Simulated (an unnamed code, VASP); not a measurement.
Two plane-wave programs on Bi

Contents of INCAR:

```
PREC     = Accurate       # precision mode
ENCUT    = 600            # plane-wave cutoff, eV
EDIFF    = 1E-6           # SCF threshold, eV
ISMEAR   = 0              # smearing method
SIGMA    = 0.1            # smearing width, eV
LREAL    = False          # projectors in reciprocal space
LASPH    = True           # aspherical terms in the spheres
NELM     = 100            # most SCF steps
ALGO     = Normal         # electronic algorithm
ISIF     = 3              # what is computed and relaxed
LWAVE    = False          # write WAVECAR
LCHARG   = False          # write CHGCAR
GGA      = PE             # functional
IBRION   = 2              # ionic algorithm
NSW      = 90             # ionic steps
EDIFFG   = -0.04          # ionic threshold
```

The input KPOINTS:

```
Automatic mesh
0
Gamma
  4 4 4
```

Contents of POSCAR:

```
Bi
1.0
   -4.1289894600      4.1289894600      4.1289894600
    4.1289894600     -4.1289894600      4.1289894600
    4.1289894600      4.1289894600     -4.1289894600
Bi
8
Direct
    0.2060000000      0.2060000000      0.2060000000
    0.5000000000      0.0000000000      0.2940000000
    0.2940000000      0.5000000000      0.0000000000
    0.0000000000      0.2940000000      0.5000000000
    0.7940000000      0.7940000000      0.7940000000
    0.5000000000      0.0000000000      0.7060000000
    0.7060000000      0.5000000000      0.0000000000
    0.0000000000      0.7060000000      0.5000000000
```

Input for the unnamed code:

```yaml
crystal:
  lattice:
    - [-4.12898946, 4.12898946, 4.12898946]
    - [4.12898946, -4.12898946, 4.12898946]
    - [4.12898946, 4.12898946, -4.12898946]
  atoms:
    - { symbol: Bi, position: [0.206, 0.206, 0.206] }
    - { symbol: Bi, position: [0.5, 0.0, 0.294] }
    - { symbol: Bi, position: [0.294, 0.5, 0.0] }
    - { symbol: Bi, position: [0.0, 0.294, 0.5] }
    - { symbol: Bi, position: [0.794, 0.794, 0.794] }
    - { symbol: Bi, position: [0.5, 0.0, 0.706] }
    - { symbol: Bi, position: [0.706, 0.5, 0.0] }
    - { symbol: Bi, position: [0.0, 0.706, 0.5] }
basis:
  ecutwfc: 420
kpoints:
  mp_grid: { grid: [4, 4, 4] }
hamiltonian:
  xc: pbe
scf:
  occupations: { method: gaussian, width: 0.1 }
  lower_state_search: "off"
output:
  forces: true
  stress: true
  eigenvalues: true
relax:
  adjacent_minimum: "off"
  f_tol: 0.04
  max_steps: 70
  cell: { stress_tol: 0.4 }
```

Alike in both runs: task relaxation of cell and atoms; functional PBE; k mesh 4 × 4 × 4; occupations gaussian, width 0.1 eV; no spin polarisation.

|  | VASP | unnamed code |
| --- | --- | --- |
| version | VASP 6.6.1 | unnamed code |
| potentials or method | VASP PAW PBE potentials, release 64 (Bi_d), cutoff 600 eV | scalar-relativistic, plane waves, PAW |
| valence electrons in the cell | 120 | 120 |

|  | VASP | unnamed code | unnamed code less VASP |
| --- | --- | --- | --- |
| gap on the k mesh at the Fermi level, each at its own relaxed structure (eV) | none | none | - |
| relaxed volume (Å³/atom) | 43.02 | 43.02 | +0.002 |
| relaxed cell length with the largest relative difference (Å) | 7.647 | 7.647 | +0.0001 |

A gap of «none» marks a metal or a gap that the smearing closes.

Neither program's run includes spin-orbit coupling. Noted on VASP's run: the volume moved by over 15 %.

How long it took:

|  | unnamed code | VASP |
| --- | --- | --- |
| wall time | 60 s | not given |
| run on | 1 thread | 1 core |
| processor | Arm Neoverse V1 | Intel Xeon Platinum 8488C (Sapphire Rapids) |
| launch command | `dft run input.yaml --threads 1 --pin off --max-ram 2560MiB --backend cpu --events-out ev --progress --plain --runs-dir out` | `mpirun -np 1 vasp_std > vasp.out` |

Each time is that of a single run on a host shared with other jobs, which can slow it. The unnamed code's time covers its whole relaxation, of 5 steps. The unnamed code was a development build. These times show the scale of the cost.
